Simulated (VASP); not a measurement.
# BeS (Fm-3m) in VASP: single point with PBE

Aim: the single point of BeS with PBE.

All numbers are computed with VASP 6.6.1; they aren't measurements. Logs are shortened: lines on timing, memory, paths and dates and some standing lists are left out, and cuts for length are marked.

### 1 The cell of the first run

Symmetry: Fm-3m, No. 225, cubic system. The conventional cell has a = 4.635 Å, b = 4.635 Å, c = 4.635 Å, α = 90.00°, β = 90.00°, γ = 90.00°. Be (site symmetry m-3m) has 6 S at 2.32 Å within 3.1 Å. S (site symmetry m-3m) has 6 Be at 2.32 Å within 3.1 Å.

### 2 Single point, PBE

The input, INCAR:

```
  PREC = Accurate
  ENCUT = 600
  EDIFF = 1E-6
  ISMEAR = 0
  SIGMA = 0.01
  LREAL = False
  LASPH = True
  NELM = 120
  ALGO = Normal
  ISIF = 2
  LWAVE = False
  LCHARG = False
  GGA = PE
  NBANDS = 11
  GGA_COMPAT = False
```

The input, KPOINTS:

```
regular mesh
0
Gamma
  10 10 10
```

The input, POSCAR:

```
BeS
1.0
    0.0000000000      2.3172971951      2.3172971951
    2.3172971951      0.0000000000      2.3172971951
    2.3172971951      2.3172971951      0.0000000000
Be S
1 1
Direct
    0.0000000000      0.0000000000      0.0000000000
    0.5000000000      0.5000000000      0.5000000000
```

Potentials or basis: VASP PAW PBE potentials, release 64 (Be, S).

On the command line:

```
cat potpaw_PBE.64/Be/POTCAR potpaw_PBE.64/S/POTCAR > POTCAR
mpirun -np 1 vasp_std > vasp.out
```

OUTCAR:

```text
PREC = Accurate
   ENCUT = 600
   EDIFF = 1E-6
   ISMEAR = 0
   LREAL = False
   LASPH = True
   NELM = 120
   ISIF = 2
   GGA = PE

 ion  position               nearest neighbor table
   1  0.000  0.000  0.000-   2 2.32   2 2.32   2 2.32   2 2.32   2 2.32   2 2.32
   2  0.500  0.500  0.500-   1 2.32   1 2.32   1 2.32   1 2.32   1 2.32   1 2.32

  LATTYP: Found a face centered cubic cell.
 ALAT       =     4.6345943902

  Lattice vectors:

 A1 = (   0.0000000000,   2.3172971951,   2.3172971951)
 A2 = (   2.3172971951,   0.0000000000,   2.3172971951)
 A3 = (   2.3172971951,   2.3172971951,   0.0000000000)

Analysis of symmetry for initial positions (statically):
=====================================================================
 Subroutine PRICEL returns:
 Original cell was already a primitive cell.

 Routine SETGRP: Setting up the symmetry group for a
 face centered cubic supercell.

 Subroutine GETGRP returns: Found 48 space group operations
 (whereof 48 operations were pure point group operations)
 out of a pool of 48 trial point group operations.

The static configuration has the point symmetry O_h .

Analysis of symmetry for dynamics (positions and initial velocities):
=====================================================================
 Subroutine PRICEL returns:
 Original cell was already a primitive cell.

 Routine SETGRP: Setting up the symmetry group for a
 face centered cubic supercell.

 Subroutine GETGRP returns: Found 48 space group operations
 (whereof 48 operations were pure point group operations)
 out of a pool of 48 trial point group operations.

The dynamic configuration has the point symmetry O_h .

 Subroutine INISYM returns: Found 48 space group operations
 (whereof 48 operations are pure point group operations),
 and found     1 'primitive' translations

----------------------------------------------------------------------------------------

                                     Primitive cell

  volume of cell :      24.8872

  direct lattice vectors                    reciprocal lattice vectors
     0.000000000  2.317297195  2.317297195    -0.215768612  0.215768612  0.215768612
     2.317297195  0.000000000  2.317297195     0.215768612 -0.215768612  0.215768612
     2.317297195  2.317297195  0.000000000     0.215768612  0.215768612 -0.215768612

  length of vectors
     3.277153121  3.277153121  3.277153121     0.373722199  0.373722199  0.373722199

  position of ions in fractional coordinates (direct lattice)
     0.000000000  0.000000000  0.000000000
     0.500000000  0.500000000  0.500000000

  ion indices of the primitive-cell ions
   primitive index   ion index
                 1           1
                 2           2

----------------------------------------------------------------------------------------

 KPOINTS: regular mesh

Automatic generation of k-mesh.
 Grid dimensions read from file:
 generate k-points for:   10   10   10

 Generating k-lattice:

  Cartesian coordinates                     Fractional coordinates (reciprocal lattice)
    -0.021576861  0.021576861  0.021576861     0.100000000  0.000000000  0.000000000
     0.021576861 -0.021576861  0.021576861     0.000000000  0.100000000  0.000000000
     0.021576861  0.021576861 -0.021576861     0.000000000  0.000000000  0.100000000

  Length of vectors
     0.037372220  0.037372220  0.037372220

  Shift w.r.t. Gamma in fractional coordinates (k-lattice)
     0.000000000  0.000000000  0.000000000

 Subroutine IBZKPT returns following result:
 ===========================================

 Found     47 irreducible k-points:

 Following reciprocal coordinates:
            Coordinates               Weight
  0.000000  0.000000  0.000000      1.000000
  0.100000  0.000000  0.000000      8.000000
  0.200000  0.000000  0.000000      8.000000
  0.300000  0.000000  0.000000      8.000000
  0.400000  0.000000  0.000000      8.000000
  0.500000  0.000000  0.000000      4.000000
[... 16 lines left out ...]
  0.300000  0.300000  0.000000      6.000000
  0.400000  0.300000  0.000000     24.000000
 [... further k-points ...]
   k-points           NKPTS =     47   k-points in BZ     NKDIM =     47   number of bands    NBANDS=     11
   number of dos      NEDOS =    301   number of ions     NIONS =      2
   total plane-waves  NPLWV =  21952
   dimension x,y,z NGX =    28 NGY =   28 NGZ =   28
   dimension x,y,z NGXF=    56 NGYF=   56 NGZF=   56
   ions per type =               1   1
   NGX,Y,Z   is equivalent  to a cutoff of  14.20, 14.20, 14.20 a.u.
   NGXF,Y,Z  is equivalent  to a cutoff of  28.41, 28.41, 28.41 a.u.
 SYSTEM =  unknown system
   PREC   = accura    normal or accurate (medium, high low for compatibility)
   ISTART =      0    job   : 0-new  1-cont  2-samecut
   ICHARG =      2    charge: 1-file 2-atom 10-const
   ISPIN  =      1    spin polarized calculation?
   LNONCOLLINEAR =      F non collinear calculations
   LSORBIT =      F    spin-orbit coupling
   LASPH  =      T    aspherical Exc in radial PAW
   ENCUT  =  600.0 eV  44.10 Ry    6.64 a.u.   6.55  6.55  6.55*2*pi/ulx,y,z
   NELM   =    120;   NELMIN=  2; NELMDL= -5     # of ELM steps
   EDIFF  = 0.1E-05   stopping-criterion for ELM
   LREAL  =      F    real-space projection
   EDIFFG = 0.1E-04   stopping-criterion for IOM
   NSW    =      0    number of steps for IOM
   IBRION =     -1    ionic relax: 0-MD 1-quasi-New 2-CG
   NFREE  =      0    steps in history (QN), initial steepest desc. (CG)
   ISIF   =      2    stress and relaxation
   ISYM   =      2    0-nonsym 1-usesym 2-fastsym
   POTIM  = 0.5000    time-step for ionic-motion
   TEBEG  =    0.0;   TEEND  =   0.0 temperature during run
   PSTRESS=    0.0 pullay stress
   NELECT =       8.0000    total number of electrons
   NUPDOWN=      -1.0000    fix difference up-down
   EMIN   =  10.00;   EMAX   =-10.00  energy-range for DOS
   EFERMI =   0.00;   METHOD = LEGACY
   ISMEAR =     0;   SIGMA  =   0.01  broadening in eV -4-tet -1-fermi 0-gaus
   EFERMI_NEDOS =   21; number of points for ismear=-14 and -15
   IALGO  =     38    algorithm
   IMIX   =      4    mixing-type and parameters
     AMIX     =   0.40;   BMIX     =  1.00
     AMIX_MAG =   1.60;   BMIX_MAG =  1.00
  volume/ion in A,a.u.               =      12.44        83.97
  Fermi-wavevector in a.u.,A,eV,Ry     =   1.121450  2.119232 17.111356  1.257649
  Thomas-Fermi vector in A             =   2.258103
   LORBIT       =      0    0 simple, 1 ext, 2 COOP (PROOUT), +10 PAW based schemes
   GGA     = PE    functional components
   LHFCALC =     F    Hartree Fock is set to
   AEXX    =    0.0000 exact exchange contribution
   IVDW    =     0    specifies the selected vdW correction
   LEPSILON=     F    determine dielectric tensor
   LRPA    =     F    only Hartree local field effects (RPA)
 non-spin polarized calculation
 Gauss-broadening in eV      SIGMA  =   0.01
  energy-cutoff  :      600.00
  volume of cell :       24.89
 maximum number of plane-waves:       869
 NGX is ok and might be reduce to    28
   NGX = 13   NGY = 13   NGZ = 13

 number of electron       7.9999999 magnetization

 Free energy of the ion-electron system (eV)
  ---------------------------------------------------
  ext. energy  EPLUGINS =         0.00000000
  ---------------------------------------------------
  free energy    TOTEN  =        -8.89478330 eV

  energy without entropy =       -8.89478330  energy(sigma->0) =       -8.89478330

 E-fermi :   6.5929     XC(G=0): -10.6079

 val. band max:        6.5430990951   @ k =  -0.2000   0.1000   0.0000
 cond. band min:       7.5732139536   @ k =   0.5000   0.5000   0.0000
 fundamental gap:      1.0301148585
 Fermi energy:         6.5928655026

 k-point     1 :       0.0000    0.0000    0.0000
  band No.  band energies     occupation
      1      -8.4941      2.00000
      2       6.2939      2.00000
      3       6.2939      2.00000
      4       6.2939      2.00000
      5      11.8779      0.00000
      6      15.4260      0.00000
      7      15.4260      0.00000
      8      15.4260      0.00000
      9      16.1781      0.00000
     10      16.1781      0.00000
     11      16.1781      0.00000

 k-point     2 :       0.1000    0.0000    0.0000
  band No.  band energies     occupation
      1      -8.3465      2.00000
      2       5.3733      2.00000
      3       6.2516      2.00000
      4       6.2516      2.00000
      5      12.2765      0.00000
      6      14.7572      0.00000
      7      14.7572      0.00000
      8      14.9925      0.00000
      9      15.9651      0.00000
     10      15.9651      0.00000
     11      16.6327      0.00000

 k-point     3 :       0.2000    0.0000    0.0000
  band No.  band energies     occupation
      1      -7.9192      2.00000
      2       3.4979      2.00000
      3       6.1633      2.00000
      4       6.1633      2.00000
      5      12.0770      0.00000
      6      13.0906      0.00000
      7      13.0906      0.00000
      8      15.6579      0.00000
      9      17.0392      0.00000
     10      17.0392      0.00000
     11      17.1151      0.00000

 k-point     4 :       0.3000    0.0000    0.0000
  band No.  band energies     occupation
      1      -7.2731      2.00000
      2       1.5576      2.00000
      3       6.0976      2.00000
      4       6.0976      2.00000
      5      11.3927      0.00000
      6      11.7318      0.00000
      7      11.7318      0.00000
      8      16.5077      0.00000
      9      18.3113      0.00000
     10      18.7256      0.00000
     11      18.7256      0.00000
[... 239 lines left out ...]
 k-point    22 :      -0.2000    0.2000    0.0000
  band No.  band energies     occupation
      1      -7.0429      2.00000
      2       2.1213      2.00000
      3       3.5115      2.00000
      4       6.4109      2.00000
      5      11.3119      0.00000
      6      11.3245      0.00000
      7      14.8478      0.00000
      8      14.9497      0.00000
      9      17.4676      0.00000
     10      18.5230      0.00000
     11      22.2040      0.00000

 k-point    23 :       0.3000    0.3000    0.0000
  band No.  band energies     occupation
      1      -6.8135      2.00000
      2       2.4568      2.00000
      3       4.1928      2.00000
      4       4.1928      2.00000
      5       8.8602      0.00000
      6      11.9387      0.00000
      7      16.8224      0.00000
      8      16.8799      0.00000
      9      16.8799      0.00000
     10      20.4555      0.00000
     11      22.4456      0.00000

 k-point    24 :       0.4000    0.3000    0.0000
  band No.  band energies     occupation
      1      -6.2331      2.00000
      2       1.3917      2.00000
      3       3.5645      2.00000
      4       3.9737      2.00000
      5       8.5757      0.00000
      6      12.0426      0.00000
      7      16.3302      0.00000
      8      16.7009      0.00000
      9      18.3427      0.00000
     10      22.1295      0.00000
     11      23.7235      0.00000

 [... further k-points ...]
[... 5 lines left out ...]
  --------------------------------------------------------------------------------------
  -------------------------------------------------------------------------------------
  Total       -0.0645414     -0.0645414     -0.0645414      0.0000000     -0.0000000      0.0000000
  in kB       -4.1550286     -4.1550286     -4.1550286      0.0000000     -0.0000000      0.0000000
  external PRESSURE =      -4.1550286 kB  Pullay stress =       0.0000000 kB

 VOLUME and BASIS-vectors are now :
 -----------------------------------------------------------------------------
  energy-cutoff  :      600.00
  volume of cell :       24.89
      direct lattice vectors                 reciprocal lattice vectors
     0.000000000  2.317297195  2.317297195    -0.215768612  0.215768612  0.215768612
     2.317297195  0.000000000  2.317297195     0.215768612 -0.215768612  0.215768612
     2.317297195  2.317297195  0.000000000     0.215768612  0.215768612 -0.215768612

 POSITION                                       TOTAL-FORCE (eV/Angst)
 -----------------------------------------------------------------------------------
      0.00000      0.00000      0.00000         0.000000     -0.000000     -0.000000
      2.31730      2.31730      2.31730        -0.000000      0.000000      0.000000
 -----------------------------------------------------------------------------------
    total drift:                                0.000000      0.000000      0.000000

  FREE ENERGIE OF THE ION-ELECTRON SYSTEM (eV)
  ---------------------------------------------------
  free  energy   TOTEN  =        -8.8947832973 eV

  energy  without entropy=       -8.8947832973  energy(sigma->0) =       -8.89478330
```

Run time: 27 s. Hardware: 1 thread of Intel Xeon 8259CL, shared host; peak memory 0.15 GiB.

Results:

```
Free energy            : -8.8948 eV
Pressure               : -0.4 GPa
Band gap on the k mesh : 1.03 eV, indirect (least direct gap 4.15 eV)
```
